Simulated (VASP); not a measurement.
A run of VASP 6.6.1:

Contents of INCAR:

```
PREC     = Accurate       # precision mode
ENCUT    = 420            # plane-wave cutoff, eV
EDIFF    = 1E-6           # SCF threshold, eV
ISMEAR   = 0              # smearing method
SIGMA    = 0.04           # smearing width, eV
LREAL    = False          # projectors in reciprocal space
LASPH    = True           # aspherical terms in the spheres
NELM     = 200            # most SCF steps
ALGO     = Normal         # electronic algorithm
ISIF     = 2              # what is computed and relaxed
LWAVE    = False          # write WAVECAR
LCHARG   = False          # write CHGCAR
MAGMOM   = 0 0 0 0 0 0 0 0 0 0 0 0 0 0 0 # initial moments
LORBIT   = 11             # projections on sites
LSORBIT  = True           # spin-orbit coupling
GGA_COMPAT= False        
LORBMOM  = True         
LMAXMIX  = 4              # l up to which the mixer works
LDIPOL   = True         
IDIPOL   = 3            
DIPOL    = 0.5 0.5 0.514
GGA      = PS             # functional
NBANDS   = 49             # bands
NELMDL   = -8
```

The input KPOINTS:

```
Automatic mesh
0
Gamma
  12 12 1
```

POSCAR

```
BPWS2
1.0
    3.1631428092      0.0000000000      0.0000000000
   -1.5815714046      2.7393620286      0.0000000000
    0.0000000000      0.0000000000     21.3400000000
S W B P
2 1 1 1
Direct
    0.6666666667      0.3333333333      0.3536170862
    0.6666666667      0.3333333333      0.4996916866
    0.3333333333      0.6666666667      0.4266586379
    0.3333333333      0.6666666667      0.6466843024
    0.0000000000      0.0000000000      0.6455132354
```

Potentials or basis: VASP PAW PBE potentials, release 64 (S, W_sv, B, P).

Command:

```console
$ cat potpaw_PBE.64/S/POTCAR potpaw_PBE.64/W_sv/POTCAR potpaw_PBE.64/B/POTCAR potpaw_PBE.64/P/POTCAR > POTCAR
$ mpirun -np 1 vasp_ncl > vasp.out
```

Hardware: 1 thread of Intel Xeon 8259CL (shared host).

Question: How long does it take, and how much memory?

Answer: Wall time 35 min on 1 thread of Intel Xeon 8259CL, with other jobs on the host, peak memory 0.8 GiB. Counts: scf iterations 31, k points 31.
